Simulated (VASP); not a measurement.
Write the native input for VASP 6.6.1 that does the following.

* Task: single point
* Functional: PBE
* Potentials or basis: VASP PAW PBE potentials, release 64 (Nb_sv)
* Cutoff: 520 eV
* k mesh: 14 × 14 × 7
* Occupations: fermi-dirac, width 0.05 eV
* Spin: collinear spin
* Starting moments: [1.0, 1.0] μB
* Dipole correction: no
* Further INCAR settings: ALGO = Normal; EDIFF = 1e-06; NBANDS = 24

The structure of Nb lies in POSCAR:

```
Nb
1.0
    2.7509741946      0.0000000000      0.0000000000
   -1.3754870973      2.3824135377      0.0000000000
    0.0000000000      0.0000000000      5.0167840385
Nb
2
Direct
    0.3333333333      0.6666666667      0.2500000000
    0.6666666667      0.3333333333      0.7500000000
```

This isn't the form of Nb at room conditions, which is bcc.

These files were run (other wordings do the same):

INCAR

```
SYSTEM = Nb
  PREC = Accurate
  ENCUT = 520
  EDIFF = 1E-6
  ISMEAR = -1
  SIGMA = 0.05
  LREAL = .False.
  LASPH = .True.
  NELM = 150
  ALGO = Normal
  ISIF = 2
  LWAVE = .False.
  LCHARG = .True.
  ISPIN = 2
  MAGMOM = 1 1
  LORBIT = 11
  LMAXMIX = 4
  GGA = PE
  LELF = .True.
  LVHAR = .True.
  NBANDS = 24
```

KPOINTS

```
regular mesh
0
Gamma
  14 14 7
  0 0 0
```

Potentials or basis: VASP PAW PBE potentials, release 64 (Nb_sv).

Command:

```sh
$ cat potpaw_PBE.64/Nb_sv/POTCAR > POTCAR
$ mpirun -np 1 vasp_std > vasp.out
```

Results of the run:

* Pressure: 25.5 GPa
* Band gap on the k mesh: zero (filled and empty bands overlap)
* Net moment: 0.00 μB per cell
* Valence electrons inside the program's atomic spheres: Nb 10.90

Caveat: the cell stands under pressure.

It took 110 s on 1 thread of Intel(R) Xeon(R) Platinum 8488C (Sapphire Rapids), with other jobs on the host, peak memory 0.22 GiB.
